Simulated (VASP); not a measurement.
# Zr5As4 (P1) in VASP: a series of runs, part 2 of 2

VASP 6.6.1. The steps go on from the part before.

## (4) Single point, PBEsol

Contents of INCAR:

```
PREC = Accurate
ENCUT = 400
EDIFF = 1E-6
ISMEAR = 1
SIGMA = 0.15
LREAL = F
LASPH = T
NELM = 120
ALGO = Normal
ISIF = 2
LWAVE = F
LCHARG = T
GGA = PS
LELF = T
LVHAR = T
NBANDS = 50
GGA_COMPAT = F
```

Contents of KPOINTS:

```
Automatic mesh
0
Gamma
  5 2 2
```

Contents of POSCAR:

```
Zr5As4
1.0
   -0.0496860000     -0.0582890000      3.4024660000
    5.1735590000     -4.9436360000      1.7135210000
    5.3676200000      5.0880120000     -1.8554610000
Zr As
5 4
Direct
    0.9411089416     -0.0030616961      0.9950588537
    0.3573656863      0.9405923020      0.6618760833
    0.2103069230      0.3364323624      0.9291648130
    0.6648014685      0.0859513831      0.3467240181
    0.7351620880      0.6803950483      0.0846399965
    0.2712500960      0.7856646542      0.3451972922
    0.1227480546      0.6323857454      0.7436450225
    0.6457592634      0.2479081917      0.6435903694
    0.9344608240      0.3236826251      0.2200208775
```

Potentials or basis: VASP PAW PBE potentials, release 64 (Zr_sv, As).

On the command line:

```
> cat potpaw_PBE.64/Zr_sv/POTCAR potpaw_PBE.64/As/POTCAR > POTCAR
> mpirun -np 1 vasp_std > vasp.out
```

OUTCAR:

```text
PREC = Accurate
   ENCUT = 400
   EDIFF = 1E-6
   ISMEAR = 1
   LREAL = F
   LASPH = T
   NELM = 120
   ISIF = 2
   GGA = PS

 ion  position               nearest neighbor table
   1  0.941  0.997  0.995-   5 2.73   2 2.87   6 2.91   9 2.94   3 2.94   3 3.02   5 3.05   8 3.07
                             4 3.08   2 3.20   4 3.30   7 3.32
   2  0.357  0.941  0.662-   6 2.63   8 2.69   7 2.70   8 2.87   1 2.87   4 2.89   7 2.95   4 3.15
                             1 3.20   5 3.53   3 3.55
   3  0.210  0.336  0.929-   7 2.52   9 2.64   8 2.68   9 2.83   8 2.93   1 2.94   1 3.02   5 3.08
                             5 3.45   4 3.48   2 3.55
   4  0.665  0.086  0.347-   9 2.47   8 2.56   9 2.63   6 2.65   6 2.84   2 2.89   1 3.08   2 3.15
                             1 3.30   3 3.48   5 3.57
   5  0.735  0.680  0.085-   6 2.57   9 2.70   1 2.73   6 2.85   7 2.95   1 3.05   3 3.08   7 3.19
                             3 3.45   2 3.53   4 3.57
   6  0.271  0.786  0.345-   5 2.57   2 2.63   4 2.65   4 2.84   5 2.85   1 2.91
   7  0.123  0.632  0.744-   3 2.52   2 2.70   5 2.95   2 2.95   5 3.19   1 3.32
   8  0.646  0.248  0.644-   4 2.56   3 2.68   2 2.69   2 2.87   3 2.93   1 3.07
   9  0.934  0.324  0.220-   4 2.47   4 2.63   3 2.64   5 2.70   3 2.83   1 2.94

  LATTYP: Found a triclinic cell.
 ALAT       =     3.4033279576
 B/A-ratio  =     3.2616108363
 C/A-ratio  =     3.6395517585
 COS(alpha) =     0.0083599792
 COS(beta)  =     0.5254381431
 COS(gamma) =     0.7646399616

  Lattice vectors:

 A1 = (   0.0496860000,   0.0582890000,  -3.4024660000)
 A2 = (   5.3226170000,  -4.7687690000,  -8.4938770000)
 A3 = ( -10.4418070000,  -0.0277980000,  -6.6629920000)

Analysis of symmetry for initial positions (statically):
=====================================================================
 Subroutine PRICEL returns:
 Original cell was already a primitive cell.

 Routine SETGRP: Setting up the symmetry group for a
 triclinic supercell.

 Subroutine GETGRP returns: Found  1 space group operations
 (whereof  1 operations were pure point group operations)
 out of a pool of  2 trial point group operations.

The static configuration has the point symmetry C_1 .

Analysis of symmetry for dynamics (positions and initial velocities):
=====================================================================
 Subroutine PRICEL returns:
 Original cell was already a primitive cell.

 Routine SETGRP: Setting up the symmetry group for a
 triclinic supercell.

 Subroutine GETGRP returns: Found  1 space group operations
 (whereof  1 operations were pure point group operations)
 out of a pool of  2 trial point group operations.

The dynamic configuration has the point symmetry C_1 .

 Subroutine INISYM returns: Found  1 space group operations
 (whereof  1 operations are pure point group operations),
 and found     1 'primitive' translations

----------------------------------------------------------------------------------------

                                     Primitive cell

  volume of cell :     178.7317

  direct lattice vectors                    reciprocal lattice vectors
    -0.049686000 -0.058289000  3.402466000     0.002541846  0.105168079  0.295743275
     5.173559000 -4.943636000  1.713521000     0.096253981 -0.101666112 -0.000336092
     5.367620000  5.088012000 -1.855461000     0.093551825  0.098963975  0.003061523

[... 67 lines left out ...]
   number of dos      NEDOS =    301   number of ions     NIONS =      9
   total plane-waves  NPLWV =  57600
   dimension x,y,z NGX =    24 NGY =   48 NGZ =   50
   dimension x,y,z NGXF=    48 NGYF=   96 NGZF=  100
   ions per type =               5   4
   NGX,Y,Z   is equivalent  to a cutoff of  11.72, 10.84, 10.90 a.u.
   NGXF,Y,Z  is equivalent  to a cutoff of  23.45, 21.69, 21.80 a.u.
 SYSTEM =  unknown system
   PREC   = accura    normal or accurate (medium, high low for compatibility)
   ISTART =      0    job   : 0-new  1-cont  2-samecut
   ICHARG =      2    charge: 1-file 2-atom 10-const
   ISPIN  =      1    spin polarized calculation?
   LNONCOLLINEAR =      F non collinear calculations
   LSORBIT =      F    spin-orbit coupling
   LASPH  =      T    aspherical Exc in radial PAW
   ENCUT  =  400.0 eV  29.40 Ry    5.42 a.u.   5.55 12.00 12.43*2*pi/ulx,y,z
   NELM   =    120;   NELMIN=  2; NELMDL= -5     # of ELM steps
   EDIFF  = 0.1E-05   stopping-criterion for ELM
   LREAL  =      F    real-space projection
   EDIFFG = 0.1E-04   stopping-criterion for IOM
   NSW    =      0    number of steps for IOM
   IBRION =     -1    ionic relax: 0-MD 1-quasi-New 2-CG
   NFREE  =      0    steps in history (QN), initial steepest desc. (CG)
   ISIF   =      2    stress and relaxation
   ISYM   =      2    0-nonsym 1-usesym 2-fastsym
   POTIM  = 0.5000    time-step for ionic-motion
   TEBEG  =    0.0;   TEEND  =   0.0 temperature during run
   PSTRESS=    0.0 pullay stress
   NELECT =      80.0000    total number of electrons
   NUPDOWN=      -1.0000    fix difference up-down
   EMIN   =  10.00;   EMAX   =-10.00  energy-range for DOS
   EFERMI =   0.00;   METHOD = LEGACY
   ISMEAR =     1;   SIGMA  =   0.15  broadening in eV -4-tet -1-fermi 0-gaus
   EFERMI_NEDOS =   21; number of points for ismear=-14 and -15
   IALGO  =     38    algorithm
   IMIX   =      4    mixing-type and parameters
     AMIX     =   0.40;   BMIX     =  1.00
     AMIX_MAG =   1.60;   BMIX_MAG =  1.00
  volume/ion in A,a.u.               =      19.86       134.02
  Fermi-wavevector in a.u.,A,eV,Ry     =   1.252288  2.366482 21.337010  1.568226
  Thomas-Fermi vector in A             =   2.386196
   LORBIT       =      0    0 simple, 1 ext, 2 COOP (PROOUT), +10 PAW based schemes
   GGA     = PS    functional components
   LHFCALC =     F    Hartree Fock is set to
   AEXX    =    0.0000 exact exchange contribution
   IVDW    =     0    specifies the selected vdW correction
   LEPSILON=     F    determine dielectric tensor
   LRPA    =     F    only Hartree local field effects (RPA)
 non-spin polarized calculation
 Methfessel and Paxton  Order N= 1 SIGMA  =   0.15
  energy-cutoff  :      400.00
  volume of cell :      178.73
 maximum number of plane-waves:      3266
 NGX is ok and might be reduce to    24
   NGX = 11   NGY = 23   NGZ = 25

 number of electron      80.0000000 magnetization

 Free energy of the ion-electron system (eV)
  ---------------------------------------------------
  ext. energy  EPLUGINS =         0.00000000
  ---------------------------------------------------
  free energy    TOTEN  =       -71.24785776 eV

  energy without entropy =      -71.23853347  energy(sigma->0) =      -71.24474966

 E-fermi :   8.0907     XC(G=0): -11.2137

 val. band max:        8.0629159998   @ k =   0.4000   0.0000  -0.0000
 cond. band min:       8.1027483876   @ k =   0.0000   0.5000   0.0000
 fundamental gap:      0.0398323878
 Fermi energy:         8.0906775215

 k-point     1 :       0.0000    0.0000    0.0000
  band No.  band energies     occupation
      1     -40.2396      2.00000
      2     -40.1335      2.00000
      3     -40.1091      2.00000
      4     -39.9441      2.00000
      5     -39.8132      2.00000
      6     -18.8119      2.00000
[... 625 lines left out ...]
     49      11.4947      0.00000
     50      11.7653      0.00000

------------------------ aborting loop because EDIFF is reached ----------------------------------------

  FORCE on cell =-STRESS in cart. coord.  units (eV):
  Direction    XX          YY          ZZ          XY          YZ          ZX
  --------------------------------------------------------------------------------------
  -------------------------------------------------------------------------------------
  Total        6.2143742     12.7474905     12.0679207     -1.6780624     -1.8878926      3.4000105
  in kB       55.7065763    114.2704044    108.1786391    -15.0424011    -16.9233502     30.4782006
  external PRESSURE =      92.7185399 kB  Pullay stress =       0.0000000 kB

 VOLUME and BASIS-vectors are now :
 -----------------------------------------------------------------------------
  energy-cutoff  :      400.00
  volume of cell :      178.73
      direct lattice vectors                 reciprocal lattice vectors
    -0.049686000 -0.058289000  3.402466000     0.002541846  0.105168079  0.295743275
     5.173559000 -4.943636000  1.713521000     0.096253981 -0.101666112 -0.000336092
     5.367620000  5.088012000 -1.855461000     0.093551825  0.098963975  0.003061523

 POSITION                                       TOTAL-FORCE (eV/Angst)
 -----------------------------------------------------------------------------------
     10.45206      0.07952      3.06407         0.307192     -0.496668      1.340344
      8.40115     -1.30314      1.59956         0.544632      1.423782     -0.550506
      6.71751      3.05214     -0.43198        -0.882471      0.287923      0.908320
      2.27273      1.30047      1.76591        -1.592970      0.143111     -1.475497
      3.93785     -2.97583      3.51019        -0.840536     -0.041836     -1.051691
      5.90409     -2.14348      1.62867        -0.315897     -0.127493      0.975251
      7.25719      0.65024      0.12145         1.896055     -0.644944     -0.128792
      4.70503      2.01139      1.42781         0.718454      1.139527      0.045076
      2.80915     -0.53517      3.32587         0.165541     -1.683403     -0.062506
 -----------------------------------------------------------------------------------
    total drift:                               -0.000231      0.000155      0.000162

  FREE ENERGIE OF THE ION-ELECTRON SYSTEM (eV)
  ---------------------------------------------------
  free  energy   TOTEN  =       -71.2478577594 eV

  energy  without entropy=      -71.2385334664  energy(sigma->0) =      -71.24474966
```

Wall time 93 s (1 thread of Intel Xeon 6975P-C, shared host); peak memory 0.25 GiB.

Results:

```
Free energy            : -71.2479 eV
Pressure               : 9.3 GPa
Largest force          : 2.176 eV/Å
Band gap on the k mesh : zero (band 40 reaches 8.54 eV, above the bottom of band 41 at 8.02 eV)
```

Forces in eV/Å, atoms in the order of the input:
```
Zr   0.307 -0.497  1.340
Zr   0.545  1.424 -0.551
Zr  -0.882  0.288  0.908
Zr  -1.593  0.143 -1.475
Zr  -0.841 -0.042 -1.052
As  -0.316 -0.127  0.975
As   1.896 -0.645 -0.129
As   0.718  1.140  0.045
As   0.166 -1.683 -0.063
```

Caveat: the k points lie up to 0.44 Å⁻¹ apart; the PAW data sets were made with another functional, which shifts forces and pressure a little.
